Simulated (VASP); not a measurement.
# Si3Ge (R-3m) in VASP: notebook

Runs on Si3Ge. Level: PBEsol. Tasks: single point, relaxation of cell and atoms.

Program: VASP 6.6.1. These are calculated values, not measurements. Logs are shortened: lines on timing, memory, paths and dates and some standing lists are left out, and cuts for length are marked.

### 1 The cell of the first run

It takes space group R-3m (No. 166, trigonal). The conventional cell has a = 7.760 Å, b = 7.760 Å, c = 9.500 Å, α = 90.00°, β = 90.00°, γ = 120.00°. Within 3.2 Å of Ge (site symmetry 3m) lie 3 Si at 2.39 Å and 1 Ge at 2.43 Å. Within 3.1 Å of Si (site symmetry m) lie 3 Si at 2.36 Å and 1 Ge at 2.39 Å.

### 2 Single point, PBEsol

Contents of INCAR:

```
PREC = Accurate ; ENCUT = 520
EDIFF = 1E-7 ; ISMEAR = 0
SIGMA = 0.01 ; LREAL = False
LASPH = True ; NELM = 100
ALGO = Normal ; ISIF = 2
LWAVE = False ; LCHARG = True
GGA = PS ; LELF = True
LVHAR = True ; NBANDS = 36
```

Contents of KPOINTS:

```
Automatic mesh
0
Gamma
  8 8 8
```

Contents of POSCAR:

```
Si3Ge
1.0
    5.4861294780     -0.0007839075     -0.0007839075
    0.0007839075     -5.4861294780      0.0007839075
    0.0007839075      0.0007839075     -5.4861294780
Ge Si
2 6
Direct
    0.7528686432      0.7471313568      0.7471313568
    0.4971313568      0.0028686432      0.0028686432
    0.2473760191      0.2526239809      0.7473376419
    0.2473760191      0.7473376419      0.2526239809
    0.7526623581      0.2526239809      0.2526239809
    0.0026239809      0.4973760191      0.0026623581
    0.0026239809      0.0026623581      0.4973760191
    0.4973376419      0.4973760191      0.4973760191
```

Potentials or basis: VASP PAW PBE potentials, release 64 (Ge_d, Si).

On the command line:

```sh
cat potpaw_PBE.64/Ge_d/POTCAR potpaw_PBE.64/Si/POTCAR > POTCAR
mpirun -np 1 vasp_std > vasp.out
```

OUTCAR:

```text
PREC = Accurate
   ENCUT = 520
   EDIFF = 1E-7
   ISMEAR = 0
   LREAL = False
   LASPH = True
   NELM = 100
   ISIF = 2
   GGA = PS

 ion  position               nearest neighbor table
   1  0.753  0.747  0.747-   6 2.39   7 2.39   8 2.39   2 2.43
   2  0.497  0.003  0.003-   3 2.39   4 2.39   5 2.39   1 2.43
   3  0.247  0.253  0.747-   6 2.36   7 2.36   8 2.36   2 2.39
   4  0.247  0.747  0.253-   7 2.36   6 2.36   8 2.36   2 2.39
   5  0.753  0.253  0.253-   8 2.36   7 2.36   6 2.36   2 2.39
   6  0.003  0.497  0.003-   3 2.36   4 2.36   5 2.36   1 2.39
   7  0.003  0.003  0.497-   4 2.36   3 2.36   5 2.36   1 2.39
   8  0.497  0.497  0.497-   5 2.36   4 2.36   3 2.36   1 2.39

  LATTYP: Found a trigonal (rhomboedric) cell.
 ALAT       =     5.4861295900
 COS(alpha) =    -0.0002857576

  Lattice vectors:

 A1 = (   0.0007839075,  -5.4861294780,   0.0007839075)
 A2 = (  -5.4861294780,   0.0007839075,   0.0007839075)
 A3 = (   0.0007839075,   0.0007839075,  -5.4861294780)

Analysis of symmetry for initial positions (statically):
=====================================================================
 Subroutine PRICEL returns:
 Original cell was already a primitive cell.

 Routine SETGRP: Setting up the symmetry group for a
 trigonal (rhombohedral) supercell.

 Subroutine GETGRP returns: Found 12 space group operations
 (whereof  2 operations were pure point group operations)
 out of a pool of 12 trial point group operations.

The static configuration has the point symmetry C_1h.
 The point group associated with its full space group is D_3d.

Analysis of symmetry for dynamics (positions and initial velocities):
=====================================================================
 Subroutine PRICEL returns:
 Original cell was already a primitive cell.

 Routine SETGRP: Setting up the symmetry group for a
 trigonal (rhombohedral) supercell.

 Subroutine GETGRP returns: Found 12 space group operations
 (whereof  2 operations were pure point group operations)
 out of a pool of 12 trial point group operations.

The dynamic configuration has the point symmetry C_1h.
 The point group associated with its full space group is D_3d.

 Subroutine INISYM returns: Found 12 space group operations
 (whereof  2 operations are pure point group operations),
 and found     1 'primitive' translations

----------------------------------------------------------------------------------------

                                     Primitive cell

  volume of cell :     165.1194

  direct lattice vectors                    reciprocal lattice vectors
     5.486129478 -0.000783907 -0.000783907     0.182277878  0.000026049  0.000026049
     0.000783907 -5.486129478  0.000783907    -0.000026049 -0.182277878 -0.000026049
     0.000783907  0.000783907 -5.486129478    -0.000026049 -0.000026049 -0.182277878

  length of vectors
     5.486129590  5.486129590  5.486129590     0.182277882  0.182277882  0.182277882

  position of ions in fractional coordinates (direct lattice)
     0.752868643  0.747131357  0.747131357
     0.497131357  0.002868643  0.002868643
     0.247376019  0.252623981  0.747337642
     0.247376019  0.747337642  0.252623981
     0.752662358  0.252623981  0.252623981
     0.002623981  0.497376019  0.002662358
     0.002623981  0.002662358  0.497376019
     0.497337642  0.497376019  0.497376019

  ion indices of the primitive-cell ions
   primitive index   ion index
                 1           1
                 2           2
                 3           3
                 4           4
                 5           5
                 6           6
                 7           7
                 8           8

----------------------------------------------------------------------------------------

 KPOINTS: Automatic mesh

Automatic generation of k-mesh.
 Grid dimensions read from file:
 generate k-points for:    8    8    8

 Generating k-lattice:

  Cartesian coordinates                     Fractional coordinates (reciprocal lattice)
     0.022784735  0.000003256  0.000003256     0.125000000 -0.000000000  0.000000000
    -0.000003256 -0.022784735 -0.000003256    -0.000000000  0.125000000  0.000000000
    -0.000003256 -0.000003256 -0.022784735     0.000000000  0.000000000  0.125000000

  Length of vectors
     0.022784735  0.022784735  0.022784735

  Shift w.r.t. Gamma in fractional coordinates (k-lattice)
     0.000000000  0.000000000  0.000000000

 Subroutine IBZKPT returns following result:
 ===========================================

 Found     65 irreducible k-points:

 Following reciprocal coordinates:
            Coordinates               Weight
  0.000000  0.000000  0.000000      1.000000
  0.125000 -0.000000  0.000000      6.000000
  0.250000 -0.000000  0.000000      6.000000
  0.375000  0.000000  0.000000      6.000000
  0.500000 -0.000000  0.000000      3.000000
  0.125000  0.125000  0.000000      6.000000
[... 16 lines left out ...]
  0.250000  0.125000  0.125000      6.000000
  0.375000  0.125000  0.125000      6.000000
 [... further k-points ...]
   k-points           NKPTS =     65   k-points in BZ     NKDIM =     65   number of bands    NBANDS=     36
   number of dos      NEDOS =    301   number of ions     NIONS =      8
   total plane-waves  NPLWV =  74088
   dimension x,y,z NGX =    42 NGY =   42 NGZ =   42
   dimension x,y,z NGXF=    84 NGYF=   84 NGZF=   84
   ions per type =               2   6
   NGX,Y,Z   is equivalent  to a cutoff of  12.73, 12.73, 12.73 a.u.
   NGXF,Y,Z  is equivalent  to a cutoff of  25.45, 25.45, 25.45 a.u.
 SYSTEM =  unknown system
   PREC   = accura    normal or accurate (medium, high low for compatibility)
   ISTART =      0    job   : 0-new  1-cont  2-samecut
   ICHARG =      2    charge: 1-file 2-atom 10-const
   ISPIN  =      1    spin polarized calculation?
   LNONCOLLINEAR =      F non collinear calculations
   LSORBIT =      F    spin-orbit coupling
   LASPH  =      T    aspherical Exc in radial PAW
   ENCUT  =  520.0 eV  38.22 Ry    6.18 a.u.  10.20 10.20 10.20*2*pi/ulx,y,z
   NELM   =    100;   NELMIN=  2; NELMDL= -5     # of ELM steps
   EDIFF  = 0.1E-06   stopping-criterion for ELM
   LREAL  =      F    real-space projection
   EDIFFG = 0.1E-05   stopping-criterion for IOM
   NSW    =      0    number of steps for IOM
   IBRION =     -1    ionic relax: 0-MD 1-quasi-New 2-CG
   NFREE  =      0    steps in history (QN), initial steepest desc. (CG)
   ISIF   =      2    stress and relaxation
   ISYM   =      2    0-nonsym 1-usesym 2-fastsym
   POTIM  = 0.5000    time-step for ionic-motion
   TEBEG  =    0.0;   TEEND  =   0.0 temperature during run
   PSTRESS=    0.0 pullay stress
   NELECT =      52.0000    total number of electrons
   NUPDOWN=      -1.0000    fix difference up-down
   EMIN   =  10.00;   EMAX   =-10.00  energy-range for DOS
   EFERMI =   0.00;   METHOD = LEGACY
   ISMEAR =     0;   SIGMA  =   0.01  broadening in eV -4-tet -1-fermi 0-gaus
   EFERMI_NEDOS =   21; number of points for ismear=-14 and -15
   IALGO  =     38    algorithm
   IMIX   =      4    mixing-type and parameters
     AMIX     =   0.40;   BMIX     =  1.00
     AMIX_MAG =   1.60;   BMIX_MAG =  1.00
  volume/ion in A,a.u.               =      20.64       139.29
  Fermi-wavevector in a.u.,A,eV,Ry     =   1.113807  2.104790 16.878922  1.240566
  Thomas-Fermi vector in A             =   2.250395
   LORBIT       =      0    0 simple, 1 ext, 2 COOP (PROOUT), +10 PAW based schemes
   GGA     = PS    functional components
   LHFCALC =     F    Hartree Fock is set to
   AEXX    =    0.0000 exact exchange contribution
   IVDW    =     0    specifies the selected vdW correction
   LEPSILON=     F    determine dielectric tensor
   LRPA    =     F    only Hartree local field effects (RPA)
 non-spin polarized calculation
 Gauss-broadening in eV      SIGMA  =   0.01
  energy-cutoff  :      520.00
  volume of cell :      165.12
 maximum number of plane-waves:      4472
 NGX is ok and might be reduce to    42
   NGX = 21   NGY = 21   NGZ = 21

 number of electron      52.0000002 magnetization

 Free energy of the ion-electron system (eV)
  ---------------------------------------------------
  ext. energy  EPLUGINS =         0.00000000
  ---------------------------------------------------
  free energy    TOTEN  =       -44.29588644 eV

  energy without entropy =      -44.29588644  energy(sigma->0) =      -44.29588644

 E-fermi :   5.6348     XC(G=0):  -9.7225

 val. band max:        5.5254811502   @ k =   0.0000   0.0000   0.0000
 cond. band min:       5.8387212224   @ k =   0.0000   0.0000   0.0000
 fundamental gap:      0.3132400721
 Fermi energy:         5.6348278313

 k-point     1 :       0.0000    0.0000    0.0000
  band No.  band energies     occupation
      1     -18.7841      2.00000
      2     -18.6921      2.00000
      3     -18.6921      2.00000
      4     -18.6496      2.00000
      5     -18.6496      2.00000
      6     -18.6321      2.00000
[... 28 lines left out ...]
     35       8.0875      0.00000
     36       8.0875      0.00000

 k-point     2 :       0.1250   -0.0000    0.0000
  band No.  band energies     occupation
      1     -18.7840      2.00000
      2     -18.6922      2.00000
      3     -18.6921      2.00000
      4     -18.6496      2.00000
      5     -18.6495      2.00000
      6     -18.6322      2.00000
[... 28 lines left out ...]
     35       8.4467      0.00000
     36       8.5270      0.00000

 k-point     3 :       0.2500   -0.0000    0.0000
  band No.  band energies     occupation
      1     -18.7840      2.00000
      2     -18.6922      2.00000
      3     -18.6921      2.00000
      4     -18.6498      2.00000
      5     -18.6494      2.00000
      6     -18.6323      2.00000
[... 28 lines left out ...]
     35       9.2577      0.00000
     36       9.3129      0.00000

 k-point     4 :       0.3750    0.0000    0.0000
  band No.  band energies     occupation
      1     -18.7839      2.00000
      2     -18.6922      2.00000
      3     -18.6920      2.00000
      4     -18.6499      2.00000
      5     -18.6493      2.00000
      6     -18.6325      2.00000
[... 28 lines left out ...]
     35      10.2440      0.00000
     36      10.2495      0.00000

 k-point     5 :       0.5000   -0.0000    0.0000
  band No.  band energies     occupation
      1     -18.7839      2.00000
      2     -18.6922      2.00000
      3     -18.6920      2.00000
      4     -18.6499      2.00000
      5     -18.6492      2.00000
      6     -18.6325      2.00000
[... 655 lines left out ...]
 k-point    22 :       0.1250    0.1250    0.1250
  band No.  band energies     occupation
      1     -18.7840      2.00000
      2     -18.6921      2.00000
      3     -18.6921      2.00000
      4     -18.6496      2.00000
      5     -18.6496      2.00000
      6     -18.6321      2.00000
[... 28 lines left out ...]
     35       8.5338      0.00000
     36       9.7312      0.00000

 k-point    23 :       0.2500    0.1250    0.1250
  band No.  band energies     occupation
      1     -18.7839      2.00000
      2     -18.6921      2.00000
      3     -18.6921      2.00000
      4     -18.6498      2.00000
      5     -18.6495      2.00000
      6     -18.6323      2.00000
[... 28 lines left out ...]
     35       9.2258      0.00000
     36      10.4659      0.00000

 k-point    24 :       0.3750    0.1250    0.1250
  band No.  band energies     occupation
      1     -18.7839      2.00000
      2     -18.6921      2.00000
      3     -18.6920      2.00000
      4     -18.6499      2.00000
      5     -18.6493      2.00000
      6     -18.6324      2.00000
[... 28 lines left out ...]
     35      10.0867      0.00000
     36      10.2964      0.00000

 [... further k-points ...]
[... 5 lines left out ...]
  --------------------------------------------------------------------------------------
  -------------------------------------------------------------------------------------
  Total        0.0383041      0.0383041      0.0383041     -0.0010920     -0.0010920     -0.0010920
  in kB        0.3716702      0.3716702      0.3716702     -0.0105959     -0.0105959     -0.0105959
  external PRESSURE =       0.3716702 kB  Pullay stress =       0.0000000 kB

 VOLUME and BASIS-vectors are now :
 -----------------------------------------------------------------------------
  energy-cutoff  :      520.00
  volume of cell :      165.12
      direct lattice vectors                 reciprocal lattice vectors
     5.486129478 -0.000783907 -0.000783907     0.182277878  0.000026049  0.000026049
     0.000783907 -5.486129478  0.000783907    -0.000026049 -0.182277878 -0.000026049
     0.000783907  0.000783907 -5.486129478    -0.000026049 -0.000026049 -0.182277878

 POSITION                                       TOTAL-FORCE (eV/Angst)
 -----------------------------------------------------------------------------------
      4.13151     -4.09886     -4.09886        -0.001089     -0.001089     -0.001089
      2.72733     -0.01613     -0.01613         0.001089      0.001089      0.001089
      1.35792     -1.38554     -4.09999         0.005653      0.005653     -0.004112
      1.35792     -4.09999     -1.38554         0.005653     -0.004112      0.005653
      4.12960     -1.38632     -1.38632        -0.004112      0.005653      0.005653
      0.01479     -2.72867     -0.01422        -0.005653     -0.005653      0.004112
      0.01479     -0.01422     -2.72867        -0.005653      0.004112     -0.005653
      2.72924     -2.72867     -2.72867         0.004112     -0.005653     -0.005653
 -----------------------------------------------------------------------------------
    total drift:                                0.000000     -0.000000      0.000000

  FREE ENERGIE OF THE ION-ELECTRON SYSTEM (eV)
  ---------------------------------------------------
  free  energy   TOTEN  =       -44.2958864410 eV

  energy  without entropy=      -44.2958864410  energy(sigma->0) =      -44.29588644
```

Wall time 7.4 min (1 thread of Intel Xeon 6975P-C, shared host); peak memory 0.46 GiB.

What came out:

```
Free energy            : -44.2959 eV
Pressure               : 0.0 GPa
Largest force          : 0.009 eV/Å
Band gap on the k mesh : 0.31 eV, direct
```

Forces in eV/Å, atoms in the order of the input:
```
Ge  -0.001 -0.001 -0.001
Ge   0.001  0.001  0.001
Si   0.006  0.006 -0.004
Si   0.006 -0.004  0.006
Si  -0.004  0.006  0.006
Si  -0.006 -0.006  0.004
Si  -0.006  0.004 -0.006
Si   0.004 -0.006 -0.006
```

Caveat: the PAW data sets were made with another functional, which shifts forces and pressure a little.

### 3 Relaxation of cell and atoms, PBEsol

Contents of INCAR:

```
SYSTEM = Si3Ge
ALGO     = Normal         ! electronic algorithm
EDIFF    = 1E-7           ! SCF threshold, eV
EDIFFG   = -0.0015        ! ionic threshold
ENCUT    = 600            ! plane-wave cutoff, eV
GGA      = PS             ! functional
IBRION   = 2              ! ionic algorithm
ISIF     = 3              ! what is computed and relaxed
ISMEAR   = 0              ! smearing method
LASPH    = .True.         ! aspherical terms in the spheres
LCHARG   = .False.        ! write CHGCAR
LREAL    = .False.        ! projectors in reciprocal space
LWAVE    = .False.        ! write WAVECAR
NELM     = 100            ! most SCF steps
NSW      = 70             ! ionic steps
PREC     = Accurate       ! precision mode
SIGMA    = 0.01           ! smearing width, eV
```

Contents of KPOINTS:

```
k-points
0
Gamma
  8 8 8
  0 0 0
```

Contents of POSCAR:

```
Si3Ge
1.0
    5.4862487200     -0.0015647092     -0.0015647092
    0.0015647092     -5.4862487200      0.0015647092
    0.0015647092      0.0015647092     -5.4862487200
Ge Si
2 6
Direct
    0.7529129007      0.7470870993      0.7470870993
    0.4970870993      0.0029129007      0.0029129007
    0.2474110924      0.2525889076      0.7472970328
    0.2474110924      0.7472970328      0.2525889076
    0.7527029672      0.2525889076      0.2525889076
    0.0025889076      0.4974110924      0.0027029672
    0.0025889076      0.0027029672      0.4974110924
    0.4972970328      0.4974110924      0.4974110924
```

Potentials or basis: VASP PAW PBE potentials, release 64 (Ge_d, Si).

On the command line:

```sh
cat potpaw_PBE.64/Ge_d/POTCAR potpaw_PBE.64/Si/POTCAR > POTCAR
mpirun -np 1 vasp_std > vasp.out
```

Wall time 28 min (1 thread of Intel Xeon Platinum 8559C (Emerald Rapids), shared host); peak memory 0.56 GiB.

Results (log left out):

| Quantity | Value |
| --- | --- |
| Free energy | -44.2959 eV |
| Relaxed volume | 20.65 Å³/atom |
| Relaxed cell | a = 5.487 Å, b = 5.487 Å, c = 5.487 Å, α = 90.02°, β = 89.98°, γ = 89.98° |
| Space group after relaxing (to 0.05 Å) | R-3m (No. 166) |
| Energy gained by relaxing | 0.0 meV/atom |
| Ionic steps | 21 |
| Pressure after relaxing | 0.0 GPa |
| Band gap on the k mesh | 0.32 eV, direct |

Final structure:
```yaml
crystal:
  lattice:
    - [5.48707, -0.00107, -0.00107]
    - [0.00107, -5.48707, 0.00107]
    - [0.00107, 0.00107, -5.48707]
  atoms:
    - { symbol: Ge, position: [0.75287, 0.74713, 0.74713] }
    - { symbol: Ge, position: [0.49713, 0.00286, 0.00286] }
    - { symbol: Si, position: [0.24744, 0.25256, 0.74738] }
    - { symbol: Si, position: [0.24744, 0.74738, 0.25256] }
    - { symbol: Si, position: [0.75262, 0.25256, 0.25256] }
    - { symbol: Si, position: [0.00256, 0.49744, 0.00262] }
    - { symbol: Si, position: [0.00256, 0.00262, 0.49744] }
    - { symbol: Si, position: [0.49738, 0.49744, 0.49744] }
```

Levels at points of the mesh, in eV from the valence-band top:
```csv
k point,band 22,band 23,band 24,band 25,band 26,band 27,band 28,band 29,band 30,band 31
"(0.00, 0.00, 0.00)",-2.89,-2.86,0.00,0.00,0.00,0.32,0.39,0.78,0.78,0.82
"(0.50, 0.00, 0.00)",-3.55,-2.04,-1.94,-1.91,-1.80,0.89,1.15,2.97,3.01,4.18
"(0.50, 0.50, 0.00)",-3.77,-1.53,-1.37,-1.32,-1.23,2.14,2.21,2.30,2.56,4.63
"(0.50, 0.50, 0.50)",-1.24,-1.24,-1.14,-1.14,-0.98,0.70,1.15,1.38,1.38,3.09
```

Caveat: the PAW data sets were made with another functional, which shifts forces and pressure a little.
